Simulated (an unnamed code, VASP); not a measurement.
# Au: VASP beside the unnamed code

File INCAR:

```
SYSTEM = Au
PREC = Accurate
ENCUT = 500
EDIFF = 1E-6
ISMEAR = -1
SIGMA = 0.03
LREAL = .False.
LASPH = .True.
NELM = 120
ALGO = Normal
ISIF = 2
LWAVE = .False.
LCHARG = .True.
LELF = .True.
LVHAR = .True.
NBANDS = 18
GGA_COMPAT = .False.
```

The input KPOINTS:

```
regular mesh
0
Gamma
  14 14 8
  0 0 0
```

The input POSCAR:

```
Au
1.0
    2.8999984104      0.0000000000      0.0000000000
   -1.4499992052      2.5114722944      0.0000000000
    0.0000000000      0.0000000000      4.8312000000
Au
2
Direct
    0.3333333333      0.6666666667      0.7500000000
    0.6666666667      0.3333333333      0.2500000000
```

Input for the unnamed code:

```yaml
crystal:
  lattice:
    - [2.8999984104, 0.0, 0.0]
    - [-1.4499992052, 2.5114722944, 0.0]
    - [0.0, 0.0, 4.8312]
  atoms:
    - { symbol: Au, position: [0.3333333333, 0.6666666667, 0.75] }
    - { symbol: Au, position: [0.6666666667, 0.3333333333, 0.25] }
kpoints:
  mp_grid: { grid: [14, 14, 8] }
  band_path:
    path:
      - [0.0, 0.0, 0.0]
      - [0.5, 0.0, 0.0]
      - [0.3333333333, 0.3333333333, 0.0]
      - [0.0, 0.0, 0.0]
      - [0.0, 0.0, 0.5]
      - [0.5, 0.0, 0.5]
      - [0.3333333333, 0.3333333333, 0.5]
      - [0.0, 0.0, 0.5]
      - [0.5, 0.0, 0.5]
    npoints: 5
scf:
  occupations: { method: fermi_dirac, width: 0.03 }
hamiltonian:
  xc: lda
  pseudopotentials: { kind: all_electron, lapw: { basis_error: 0.00025 } }
output:
  forces: true
  stress: true
  eigenvalues: true
```

Change from the starting cell: zz strain of -1 %.

Alike in both runs: task single point; functional LDA; k mesh 14 × 14 × 8; occupations fermi-dirac, width 0.03 eV; no spin polarisation.

|  | VASP | unnamed code |
| --- | --- | --- |
| version | VASP 6.6.1 | unnamed code |
| potentials or method | VASP PAW LDA potentials, release 64 (Au), cutoff 500 eV | all-electron LAPW, scalar-relativistic |

```tsv
	VASP	unnamed code	unnamed code less VASP
pressure (GPa)	-9.1	-9.5	-0.43
traceless stress, the component that is largest in VASP (GPa)	0.12	0.21	+0.092
```

LDA's correlation is that of Perdew and Zunger in VASP and of Perdew and Wang (1992) in the unnamed code. The unnamed code ran all-electron here, and VASP with PAW potentials.

Spin-orbit coupling is off throughout.

Time and hardware:

|  | VASP | unnamed code |
| --- | --- | --- |
| wall time | not given | 57 s |
| run on | 1 core | 1 thread |
| processor | Intel Xeon 8481C | Arm Neoverse V2 |
| launch command | `mpirun -np 1 vasp_std > vasp.out` | `dft run input.yaml --threads 1 --pin off --max-ram 3072MiB --backend cpu --events-out ev --progress --plain --runs-dir out` |

Each time is that of a single run on a shared host, so it is rough. A run may also have computed things that aren't shown. The unnamed code was a development build. These times show the scale of the cost.
